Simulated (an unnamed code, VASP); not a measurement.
## VSbS in VASP and in the unnamed code

```
V Sb S
1.0
     4.19501    0.00000    0.00000
    -2.09751    3.63299    0.00000
     0.00000    0.00000    3.51262
V Sb S
1 1 1
Cartesian
  2.0975 1.2110 1.7563
  0.0000 2.4220 0.0000
  0.0000 0.0000 1.7563
```

Change from the starting cell: species swapped into the ErCuGe type (P-6m2, No. 187).

Alike in both runs: task relaxation of cell and atoms; functional PBE; k mesh 6 × 6 × 6; occupations gaussian, width 0.1 eV; collinear spin.

|  | VASP | unnamed code |
| --- | --- | --- |
| version | VASP 6.6.1 | unnamed code |
| potentials or method | VASP PAW PBE potentials, release 64 (V_sv, Sb_d_GW, S) | scalar-relativistic, plane waves, PAW |
| plane-wave cutoff (eV) | 500 | 420 |
| valence electrons in the cell | 34 | 34 |

The unnamed code gave:

```
gap on the k mesh at the Fermi level, each at its own relaxed structure (eV)  : none
net moment per atom (μB)                                                      : 0.09
size of the moment on the site where the two differ most (μB)                 : 0.29
relaxed volume (Å³/atom)                                                      : 17.84
relaxed length of the cell vector where the two differ most in proportion (Å) : 4.195
```

Task: What did VASP give for the same quantities?

Result: gap on the k mesh at the Fermi level, each at its own relaxed structure (eV): none; net moment per atom (μB): 0.00; size of the moment on the site where the two differ most (μB): 0.00; relaxed volume (Å³/atom): 17.84; relaxed length of the cell vector where the two differ most in proportion (Å): 4.195.

Site moments also hang on the region over which each program counts them. A gap of «none» marks a metal or a gap that the smearing closes.

Spin-orbit coupling is off throughout. Noted on VASP's run: the relaxation stopped at its first step, so nothing moved.

How long it took:

- unnamed code: 37 s of wall time on 1 thread of an Arm Neoverse N1, started by `dft run input.yaml --threads 1 --pin off --max-ram 2560MiB --backend cpu --events-out ev --progress --plain --runs-dir out`.

Each time is that of a single run on a shared host, so it is rough. The unnamed code's time covers its whole relaxation, of 2 steps. The unnamed code was a development build.
